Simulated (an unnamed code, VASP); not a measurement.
Zn36H2O37 in VASP and in the unnamed code

```xyz
75
Lattice="9.7500 0.0000 0.0000 0.0000 10.4140 0.0000 0.0000 0.0000 22.0674" Properties=species:S:1:pos:R:3 pbc="T T T"
Zn    1.6250    0.0000    2.5000
Zn    0.0000    2.6035    3.4382
Zn   -0.0122   -0.0026    5.3679
Zn    1.6100    2.6625    6.2334
Zn    1.5569    0.0230    8.1950
Zn   -0.0046    2.8310    8.7785
Zn    1.6250    5.2070    2.5000
Zn    0.0000    7.8105    3.4382
Zn   -0.0147    5.2721    5.3614
Zn    1.6481    7.8238    6.3230
Zn    1.6138    5.2767    8.2580
Zn   -0.0278    7.9849    8.8687
Zn    4.8750    0.0000    2.5000
Zn    3.2500    2.6035    3.4382
Zn    3.2237    0.0420    5.3253
Zn    4.8796    2.6172    6.2038
Zn    4.9842   -0.0190    8.1099
Zn    3.2719    2.9005    8.7386
Zn    4.8750    5.2070    2.5000
Zn    3.2500    7.8105    3.4382
Zn    3.2468    5.2404    5.3528
Zn    4.8790    7.8630    6.1449
Zn    4.9205    5.2823    8.1586
Zn    3.4022    7.6663    9.1707
Zn    8.1250    0.0000    2.5000
Zn    6.5000    2.6035    3.4382
Zn    6.5455    0.0208    5.3456
Zn    8.1368    2.6477    6.2492
Zn    8.1120   -0.0374    8.3236
Zn    6.4933    2.7869    8.7720
Zn    8.1250    5.2070    2.5000
Zn    6.5000    7.8105    3.4382
Zn    6.5141    5.2394    5.3543
Zn    8.0809    7.8271    6.3700
Zn    8.0940    5.2755    8.3064
Zn    6.2880    7.9215    9.2178
O     1.6250    1.9630    2.5000
O     0.0000    4.5665    3.4382
O     0.0017    1.9816    5.3647
O     1.6155    4.6383    6.2939
O     1.6491    2.0011    8.1931
O    -0.0018    4.6623    9.1114
O     1.6250    7.1700    2.5000
O     0.0000    9.7735    3.4382
O    -0.0124    7.2458    5.4274
O     1.6379    9.8183    6.3013
O     1.6881    7.2774    8.3001
O     0.0262    9.8422    9.1689
O     4.8750    1.9630    2.5000
O     3.2500    4.5665    3.4382
O     3.2288    2.0087    5.3595
O     4.8781    4.5833    6.2318
O     4.8500    1.9650    8.1555
O     3.2808    4.7224    9.0850
O     4.8750    7.1700    2.5000
O     3.2500    9.7735    3.4382
O     3.2134    7.2070    5.3357
O     4.8661    9.8518    6.2107
O     4.8940    7.2228    7.9504
O     3.2712    9.7703    9.0803
O     8.1250    1.9630    2.5000
O     6.5000    4.5665    3.4382
O     6.5213    1.9941    5.3596
O     8.1278    4.6285    6.3153
O     8.1341    1.9690    8.1815
O     6.4686    4.6136    9.1179
O     8.1250    7.1700    2.5000
O     6.5000    9.7735    3.4382
O     6.5406    7.2055    5.3336
O     8.1301    9.8138    6.3232
O     8.0248    7.2605    8.3374
O     6.4732    9.8355    9.1341
O     4.7784    7.5864   10.6077
H     4.8118    6.6941   10.9916
H     3.3550   10.0602   10.0039
```

Alike in both runs: task single point; functional PBE; dispersion D3(BJ); k mesh 1 × 1 × 1; occupations gaussian, width 0.03 eV; no spin polarisation.

|  | VASP | unnamed code |
| --- | --- | --- |
| version | VASP 6.6.1 | unnamed code |
| potentials or method | VASP PAW PBE potentials, release 64 (Zn, O, H) | scalar-relativistic, plane waves, PAW |
| plane-wave cutoff (eV) | 520 | 420 |
| valence electrons in the cell | 656 | 656 |

The unnamed code gave:

| Item | Value |
| --- | --- |
| gap on the k mesh at the Fermi level (eV) | 0.71 |
| rms of the force components (eV/Å) | 0.345 |

Problem. Which values does VASP return?

Solution. gap on the k mesh at the Fermi level (eV): 0.69; rms of the force components (eV/Å): 0.336.

Time and hardware:

|  | VASP | unnamed code |
| --- | --- | --- |
| wall time | not given | 13 s |
| run on | 1 core | 8 threads |
| processor | AMD EPYC 7R13 | Intel Xeon Platinum 8488C (Sapphire Rapids) |
| launch command | `mpirun -np 1 vasp_gam > vasp.out` | `dft run input.yaml --threads 8 --pin off --max-ram 15360MiB --backend cpu --events-out ev --progress --plain --runs-dir out` |

Each run was timed once on a host shared with other jobs, which can slow it. A run may also have computed things that aren't shown. The unnamed code was a development build.
